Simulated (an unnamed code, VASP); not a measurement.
# WSe2: VASP beside the unnamed code

INCAR

```
ALGO     = Normal         # electronic algorithm
EDIFF    = 1E-6           # SCF threshold, eV
ENCUT    = 500            # plane-wave cutoff, eV
GGA      = PS             # functional
GGA_COMPAT= False        
ISIF     = 2              # what is computed and relaxed
ISMEAR   = 0              # smearing method
LASPH    = True           # aspherical terms in the spheres
LCHARG   = False          # write CHGCAR
LREAL    = False          # projectors in reciprocal space
LWAVE    = False          # write WAVECAR
NBANDS   = 35             # bands
NELM     = 120            # most SCF steps
PREC     = Accurate       # precision mode
SIGMA    = 0.05           # smearing width, eV
```

The input KPOINTS:

```
k-points
0
Gamma
  9 9 2
```

File POSCAR:

```
WSe2
1.0
   -3.2711504052      0.0000000000      0.0000000000
   -1.6355752026     -2.8328993505      0.0000000000
   -0.3271150405      0.0000000000     13.2206689562
W Se
2 4
Direct
    0.2770033333      0.3333333333      0.5633000000
    0.6603366667      0.6666666667      0.0633000000
    0.2396647152      0.3333333333      0.9366861811
    0.6229980486      0.6666666667      0.4366861811
    0.3143419514      0.3333333333      0.1899138189
    0.5976752848      0.6666666667      0.6899138189
```

Input for the unnamed code:

```yaml
crystal:
  lattice:
    - [-3.2711504052, 0.0, 0.0]
    - [-1.6355752026, -2.8328993505, 0.0]
    - [-0.3271150405, 0.0, 13.2206689562]
  atoms:
    - { symbol: W, position: [0.2770033333, 0.3333333333, 0.5633] }
    - { symbol: W, position: [0.6603366667, 0.6666666667, 0.0633] }
    - { symbol: Se, position: [0.2396647152, 0.3333333333, 0.9366861811] }
    - { symbol: Se, position: [0.6229980486, 0.6666666667, 0.4366861811] }
    - { symbol: Se, position: [0.3143419514, 0.3333333333, 0.1899138189] }
    - { symbol: Se, position: [0.5976752848, 0.6666666667, 0.6899138189] }
basis:
  ecutwfc: 420
kpoints:
  mp_grid: { grid: [9, 9, 2] }
hamiltonian:
  xc: pbesol
scf:
  occupations: { method: gaussian, width: 0.05 }
  n_extra_bands: 4
output:
  forces: true
  eigenvalues: true
  stress: true
```

Alike in both runs: task single point; functional PBEsol; k mesh 9 × 9 × 2; occupations gaussian, width 0.05 eV; no spin polarisation.

|  | VASP | unnamed code |
| --- | --- | --- |
| version | VASP 6.6.1 | unnamed code |
| potentials or method | VASP PAW PBE potentials, release 64 (W_sv, Se) | scalar-relativistic, plane waves, PAW |
| plane-wave cutoff (eV) | 500 | 420 |
| valence electrons in the cell | 52 | 92 |

```csv
,VASP,unnamed code,unnamed code less VASP
gap on the k mesh at the Fermi level (eV),1.06,1.07,+0.004
pressure (GPa),1.8,1.4,-0.43
"traceless stress, the component that is largest in VASP (GPa)",6.18,6.14,-0.038
rms of the force components (eV/Å),1.079,1.069,-0.0100
```

VASP's potentials were made for PBE, not for PBEsol. Atom by atom the forces differ by 0.030 eV/Å (rms over components). The functional is the same, so the differences come from potentials, cutoffs and numerics. VASP's potentials hold 52 valence electrons a cell and the unnamed code's 92, so a difference there can come from the potentials and not from the codes.

Spin-orbit coupling is off throughout.

Time and hardware:

- unnamed code: 31 s of wall time on 2 threads of an AMD EPYC 7R43 (Zen 3), started by `dft run input.yaml --threads 2 --pin off --max-ram 5120MiB --backend cpu --events-out ev --progress --plain --runs-dir out`.

Each run was timed once on a host shared with other jobs, which can slow it. A time includes anything else that the run computed. The unnamed code was a development build.
